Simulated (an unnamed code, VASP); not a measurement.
## Bi: VASP beside the unnamed code

```xyz
2
Lattice="4.0130 0.0000 0.0000 -2.0065 3.4754 0.0000 0.0000 0.0000 28.0000" Properties=species:S:1:pos:R:3 pbc="T T T"
Bi    0.0000    2.3169   14.9190
Bi    2.0065    1.1585   13.0810
```

Alike in both runs: task single point; functional LDA; k mesh 9 × 9 × 1; occupations gaussian, width 0.02 eV; no spin polarisation.

|  | VASP | unnamed code |
| --- | --- | --- |
| version | VASP 6.6.1 | unnamed code |
| potentials or method | VASP PAW LDA potentials, release 64 (Bi_d) | scalar-relativistic, plane waves, PAW |
| plane-wave cutoff (eV) | 520 | 420 |
| valence electrons in the cell | 30 | 30 |

|  | VASP | unnamed code | unnamed code less VASP |
| --- | --- | --- | --- |
| gap on the k mesh at the Fermi level (eV) | none | none | - |
| rms of the force components (eV/Å) | 0.081 | 0.107 | +0.0269 |
| work function, face that differs most (eV) | 3.61 | 3.60 | -0.011 |

LDA's correlation is that of Perdew and Zunger in VASP and of Perdew and Wang (1992) in the unnamed code. Atom by atom the forces differ by 0.027 eV/Å (rms over components). A gap of «none» marks a metal or a gap that the smearing closes.

Neither program's run includes spin-orbit coupling.

Cost of the runs:

- unnamed code: 5.8 s of wall time on 1 thread of an Arm Neoverse V1, started by `dft run input.yaml --threads 1 --pin off --max-ram 3072MiB --backend cpu --events-out ev --progress --plain --runs-dir out`.

Each run was timed once on a shared host, so it is rough. A time includes anything else that the run computed. The unnamed code was a development build. These times show the scale of the cost.
